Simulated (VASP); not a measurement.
Crystal: CuF.

```xyz
2
Lattice="2.4710 0.0000 0.0000 0.0000 2.4710 0.0000 0.0000 0.0000 3.4165" Properties=species:S:1:pos:R:3 pbc="T T T"
Cu    0.0000    0.0000    0.0000
F     1.2355    1.2355    1.7083
```

* Program: VASP 6.6.1
* Task: relaxation of cell and atoms
* Functional: PBEsol-based screened hybrid with 25 % exact exchange
* Potentials or basis: VASP PAW PBE potentials, release 64 (Cu, F)
* Cutoff: 800 eV
* k mesh: 6 × 6 × 4
* Occupations: fermi-dirac, width 0.05 eV
* Spin: no spin polarisation

At the start: pressure -4.5 GPa; volume 10.43 Å³/atom.

Q: How do energy, volume and symmetry change on relaxing?

A: Over 14 steps the energy falls by 181.1 meV/atom and the volume is 10.02 Å³/atom (-3.9 %); space group P4/mmm (No. 123, to 0.1 Å) before, Pm-3m (No. 221, to 0.1 Å).

The path:
| step | energy change (eV) | largest force (eV/Å) | pressure (GPa) | volume (Å³) |
| --- | --- | --- | --- | --- |
| 1 | 0.0000 | 0.0000 | -4.50 | 20.86 |
| 2 | -0.2322 | 0.0000 | 0.62 | 19.91 |
| 3 | -0.2988 | 0.0000 | 5.56 | 19.21 |
| 4 | -0.2246 | 0.0000 | 20.54 | 17.63 |
| 5 | -0.3069 | 0.0000 | 9.24 | 18.74 |
| 6 | -0.3584 | 0.0000 | -1.33 | 20.27 |
| 7 | -0.3585 | 0.0000 | -0.93 | 20.21 |
| 8 | -0.3585 | 0.0000 | -1.17 | 20.24 |
| 9 | -0.3609 | 0.0000 | -0.77 | 20.18 |
| 10 | -0.3622 | 0.0000 | -0.15 | 20.07 |
| 11 | -0.3622 | 0.0000 | -0.26 | 20.08 |
| 12 | -0.3622 | 0.0000 | -0.29 | 20.08 |
| 13 | -0.3622 | 0.0000 | 0.17 | 20.01 |
| 14 | -0.3623 | 0.0000 | -0.06 | 20.04 |

Final structure:
```xyz
2
Lattice="2.7109 0.0000 0.0000 0.0000 2.7109 0.0000 0.0000 0.0000 2.7271" Properties=species:S:1:pos:R:3 pbc="T T T"
Cu    0.0000    0.0000    0.0000
F     1.3555    1.3555    1.3635
```

Caveat: the k points lie up to 0.58 Å⁻¹ apart in the final cell; a cell axis changed by over 15 % at a fixed basis, so the end point is rough; the PAW data sets were made with another functional, which shifts forces and pressure a little.

Time and hardware: the VASP run behind this (2 atoms in its input) needed 71 min (wall time) on 8 MPI ranks of Intel Xeon Platinum 8375C (Ice Lake). Launch command: `mpirun -np 8 vasp_std > vasp.out`. The host was shared with other jobs.
